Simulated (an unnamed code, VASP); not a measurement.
Two plane-wave programs on BN

```
B N
1.0
     2.58412    0.00000    0.00000
    -1.29206    2.23791    0.00000
     0.00000    0.00000    6.74525
B N
2 2
Cartesian
  0.0000 1.4919 1.6863
  1.2921 0.7460 5.0589
  0.0000 1.4919 5.0589
  1.2921 0.7460 1.6863
```

Alike in both runs: task single point; functional LDA; k mesh 12 × 12 × 4; occupations gaussian, width 0.05 eV; no spin polarisation.

```csv
,VASP,unnamed code
version,VASP 6.6.1,unnamed code
potentials or method,"VASP PAW LDA potentials, release 64 (B, N), cutoff 520 eV","scalar-relativistic, plane waves, PAW"
valence electrons in the cell,16,16
```

```csv
,VASP,unnamed code,unnamed code less VASP
gap on the k mesh at the Fermi level (eV),3.94,3.95,+0.010
least direct gap on the mesh (eV),4.27,4.27,+0.005
pressure (GPa),-23.3,-23.8,-0.47
"traceless stress, the component that is largest in VASP (GPa)",22.19,22.81,+0.627
```

LDA's correlation is that of Perdew and Zunger in VASP and of Perdew and Wang (1992) in the unnamed code.

Run times:

|  | VASP | unnamed code |
| --- | --- | --- |
| wall time | not given | 1.4 s |
| run on | 1 core | 1 thread |
| processor | AMD EPYC 9R45 (Zen 5) | Intel Xeon 6975P-C (Granite Rapids) |
| launch command | `mpirun -np 1 vasp_std > vasp.out` | `dft run input.yaml --threads 1 --pin off --max-ram 2048MiB --backend cpu --events-out ev --progress --plain --runs-dir out` |

Each run was timed once on a host shared with other jobs, which can slow it. A run may also have computed things that aren't shown. The unnamed code was a development build. These times show the scale of the cost.
